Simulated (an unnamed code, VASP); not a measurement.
# CaGaAs: VASP beside the unnamed code

```xyz
3
Lattice="4.2801 0.0000 0.0000 -2.1401 3.7067 0.0000 0.0000 0.0000 4.2987" Properties=species:S:1:pos:R:3 pbc="T T T"
Ca    0.0000    0.0000    0.0000
Ga    2.1401    1.2356    2.1493
As    0.0000    2.4711    2.1493
```

Change from the starting cell: species swapped into the CeCuSi type (P-6m2, No. 187).

Alike in both runs: task single point; functional PBE; k mesh 6 × 6 × 4; occupations gaussian, width 0.1 eV; no spin polarisation.

```csv
,VASP,unnamed code
version,VASP 6.6.1,unnamed code
potentials or method,"VASP PAW PBE potentials, release 64 (Ca_sv, Ga_d, As)","scalar-relativistic, plane waves, PAW"
plane-wave cutoff (eV),520,420
valence electrons in the cell,28,38
```

|  | VASP | unnamed code | unnamed code less VASP |
| --- | --- | --- | --- |
| gap on the k mesh at the Fermi level (eV) | none | none | - |
| pressure (GPa) | 3.2 | 3.0 | -0.17 |
| traceless stress, the component that is largest in VASP (GPa) | -4.67 | -4.60 | +0.063 |

A gap of «none» marks a metal or a gap that the smearing closes. VASP's potentials hold 28 valence electrons a cell and the unnamed code's 38, so a difference there can come from the potentials and not from the codes.

The k mesh is coarse, so the values compare programs but aren't converged.

Cost of the runs:

- unnamed code: 5.6 s of wall time on 1 thread of an Arm Neoverse N1, started by `dft run input.yaml --threads 1 --pin off --max-ram 2048MiB --backend cpu --events-out ev --progress --plain --runs-dir out`.

Each time is that of a single run on a host shared with other jobs, which can slow it. A run may also have computed things that aren't shown. The unnamed code was a development build.
